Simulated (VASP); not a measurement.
# CdSe: single point with PBEsol

CdSe:

```
Cd Se
1.0
     4.13863    0.00000    0.00000
    -2.06932    3.58416    0.00000
     0.00000    0.00000    7.26541
Cd Se
2 2
Direct
  0.33333 0.66667 0.00820
  0.66667 0.33333 0.50820
  0.33333 0.66667 0.36780
  0.66667 0.33333 0.86780
```

- Program: VASP 6.6.1
- Task: single point
- Functional: PBEsol
- Potentials or basis: VASP PAW PBE potentials, release 64 (Cd, Se)
- Cutoff: 500 eV
- k mesh: 9 × 9 × 4
- Occupations: gaussian, width 0.01 eV
- Spin: no spin polarisation
- Dipole correction: no
- Further INCAR settings: ALGO = Normal; EDIFF = 1e-06; NBANDS = 26

```json
{"Pressure": "2.6 GPa", "Largest force": "0.009 eV/Å", "Band gap on the k mesh": "0.40 eV"}
```

Forces on the atoms (eV/Å):
```
Cd   0.000  0.000  0.009
Cd   0.000  0.000  0.009
Se   0.000  0.000 -0.009
Se   0.000  0.000 -0.009
```

Stress tensor (GPa, compression positive):
```
3.71 0.00 0.00
0.00 3.71 0.00
0.00 0.00 0.40
```

Levels at points of the mesh, in eV from the valence-band top:
| k point | band 14 | band 15 | band 16 | band 17 | band 18 | band 19 | band 20 | band 21 | band 22 | band 23 |
| --- | --- | --- | --- | --- | --- | --- | --- | --- | --- | --- |
| (0.00, 0.00, 0.00) | -0.75 | -0.75 | -0.45 | 0.00 | 0.00 | 0.40 | 2.57 | 5.43 | 6.00 | 6.00 |
| (0.00, 0.00, 0.50) | -3.25 | -0.39 | -0.39 | -0.39 | -0.39 | 2.43 | 2.43 | 5.52 | 5.52 | 6.42 |

It took 86 s on 1 thread of Intel Xeon 8259CL (shared host), peak memory 0.26 GiB.

Caveat: semilocal functionals underestimate gaps, and a narrow one can read as zero; the PAW data sets were made with another functional, which shifts forces and pressure a little.
